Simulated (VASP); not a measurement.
A run of VASP 6.6.1 is set up as follows.

INCAR

```
ALGO = Normal ; EDIFF = 1E-6
ENCUT = 500 ; GGA = PE
GGA_COMPAT = False ; ISIF = 2
ISMEAR = 0 ; LASPH = True
LCHARG = True ; LELF = True
LMAXMIX = 6 ; LREAL = False
LVHAR = True ; LWAVE = False
NBANDS = 34 ; NELM = 200
PREC = Accurate ; SIGMA = 0.1
```

The input KPOINTS:

```
k-points
0
Gamma
  3 3 4
```

POSCAR

```
Pr2B
1.0
    6.9820020486      0.0000000000      0.0000000000
   -3.4910010243      6.0465911433      0.0000000000
    0.0000000000      0.0000000000      3.7569932416
Pr B
4 2
Direct
    0.0000000000      0.5000000000      0.5000000000
    0.5000000000      0.0000000000      0.5000000000
    0.5000000000      0.5000000000      0.5000000000
    0.0000000000      0.0000000000      0.0000000000
    0.6666666667      0.3333333333      0.0000000000
    0.3333333333      0.6666666667      0.0000000000
```

Potentials or basis: VASP PAW PBE potentials, release 64 (Pr_3, B), 4f in core.

The run is started by

```bash
$ cat potpaw_PBE.64/Pr_3/POTCAR potpaw_PBE.64/B/POTCAR > POTCAR
$ mpirun -np 1 vasp_std > vasp.out
```

(1) What does it give for the band gap on the k mesh?

(2) Predict the pressure.

Answers

(1) zero (bands 25 and 26 overlap by 1.07 eV).

(2) 0.8 GPa.

Caveat: the k points lie up to 0.42 Å⁻¹ apart, too coarse for converged energies and pressures of a metal; spin-orbit coupling is left out, which moves the levels of the heavy elements; the 4f electrons are frozen in the core, so they carry no moment and show no levels.

The PBE single point behind this (6 atoms in its input) took 42 s of wall time on one MPI rank of Intel Xeon 6975P-C (Granite Rapids). The host was shared, so the time is rough.
